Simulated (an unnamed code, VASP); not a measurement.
Sr: VASP beside the unnamed code

```xyz
1
Lattice="0.0000 3.0043 3.0423 3.0804 0.0000 3.0423 3.0804 3.0043 0.0000" Properties=species:S:1:pos:R:3 pbc="T T T"
Sr    0.0000    0.0000    0.0000
```

Change from the starting cell: strain +0.0125 x Voigt [1, -1, 0, 0, 0, 0], atoms carried along.

Alike in both runs: task single point; functional PBEsol; k mesh 10 × 10 × 10; occupations gaussian, width 0.03 eV; no spin polarisation.

```csv
,VASP,unnamed code
version,VASP 6.6.1,unnamed code
potentials or method,"VASP PAW PBE potentials, release 64 (Sr_sv)","scalar-relativistic, plane waves, PAW"
plane-wave cutoff (eV),520,420
valence electrons in the cell,10,10
```

```csv
,VASP,unnamed code,unnamed code less VASP
gap on the k mesh at the Fermi level (eV),none,none,-
pressure (GPa),-0.9,-0.9,-0.01
```

VASP's potentials were made for PBE, not for PBEsol. A gap of «none» marks a metal or a gap that the smearing closes.

How long it took:

|  | VASP | unnamed code |
| --- | --- | --- |
| wall time | not given | 3.9 s |
| run on | 1 core | 1 thread |
| processor | AMD EPYC 7R13 | Arm Neoverse V1 |
| launch command | `mpirun -np 1 vasp_std > vasp.out` | `dft run input.yaml --threads 1 --pin off --max-ram 2560MiB --backend cpu --events-out ev --progress --plain --runs-dir out` |

Each run was timed once on a host shared with other jobs, which can slow it. A time includes anything else that the run computed. The unnamed code was a development build. These times show the scale of the cost.
